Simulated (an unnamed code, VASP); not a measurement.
## Two plane-wave programs on OsClF

Contents of INCAR:

```
PREC = Accurate
ENCUT = 520
EDIFF = 1E-6
ISMEAR = 0
SIGMA = 0.01
LREAL = False
LASPH = True
NELM = 120
ALGO = Normal
ISIF = 2
LWAVE = False
LCHARG = False
LDIPOL = True
IDIPOL = 3
DIPOL = 0.5 0.5 0.310
GGA = PE
NBANDS = 22
GGA_COMPAT = False
NELMDL = -8
```

The input KPOINTS:

```
Automatic mesh
0
Gamma
  12 12 1
```

File POSCAR:

```
OsClF
1.0
    3.4752870170      0.0000000000      0.0000000000
   -1.7376435085      3.0096868422      0.0000000000
    0.0000000000      0.0000000000     29.0149698496
Os F Cl
1 1 1
Direct
    0.0000000000      0.0000000000      0.3107366903
    0.3333333333      0.6666666667      0.3458200925
    0.6666666667      0.3333333333      0.2739973463
```

Input for the unnamed code:

```yaml
crystal:
  lattice:
    - [3.475287017, 0.0, 0.0]
    - [-1.7376435085, 3.0096868422, 0.0]
    - [0.0, 0.0, 29.0149698496]
  atoms:
    - { symbol: Os, position: [0.0, 0.0, 0.3107366903] }
    - { symbol: F, position: [0.3333333333, 0.6666666667, 0.3458200925] }
    - { symbol: Cl, position: [0.6666666667, 0.3333333333, 0.2739973463] }
  periodic: [true, true, false]
kpoints:
  mp_grid: { grid: [12, 12, 1] }
  band_path:
    path:
      - [0.0, 0.0, 0.0]
      - [0.5, 0.0, 0.0]
      - [0.3333333333, 0.3333333333, 0.0]
      - [-0.083333, 0.161458, 0.0]
      - [0.223958, 0.223958, 0.0]
      - [0.2, 0.2, 0.0]
    npoints: 1
hamiltonian:
  xc: pbe
scf:
  occupations: { method: fixed }
  n_extra_bands: 4
output:
  forces: true
  stress: true
  eigenvalues: true
```

Alike in both runs: task single point; functional PBE; k mesh 12 × 12 × 1; no spin polarisation.

```csv
,VASP,unnamed code
version,VASP 6.6.1,unnamed code
potentials or method,"VASP PAW PBE potentials, release 64 (Os_sv_GW, F, Cl)","plane waves, PAW"
plane-wave cutoff (eV),520,420
occupations,"gaussian, width 0.01 eV",fixed
valence electrons in the cell,30,30
```

```tsv
	VASP	unnamed code	unnamed code less VASP
gap on the k mesh at the Fermi level (eV)	1.41	1.41	-0.002
rms of the force components (eV/Å)	0.176	0.181	+0.0042
```

Atom by atom the forces differ by 0.014 eV/Å (rms over components).

Neither program's run includes spin-orbit coupling.

Cost of the runs:

|  | unnamed code | VASP |
| --- | --- | --- |
| wall time | 8.9 s | not given |
| run on | 2 threads | 1 core |
| processor | Arm Neoverse V1 | Intel Xeon 6975P-C (Granite Rapids) |
| launch command | `dft run input.yaml --threads 2 --pin off --max-ram 2764MiB --backend cpu --events-out ev --progress --plain --runs-dir out` | `mpirun -np 1 vasp_std > vasp.out` |

Each time is that of a single run on a shared host, so it is rough. A time includes anything else that the run computed. The unnamed code was a development build. These times show the scale of the cost.
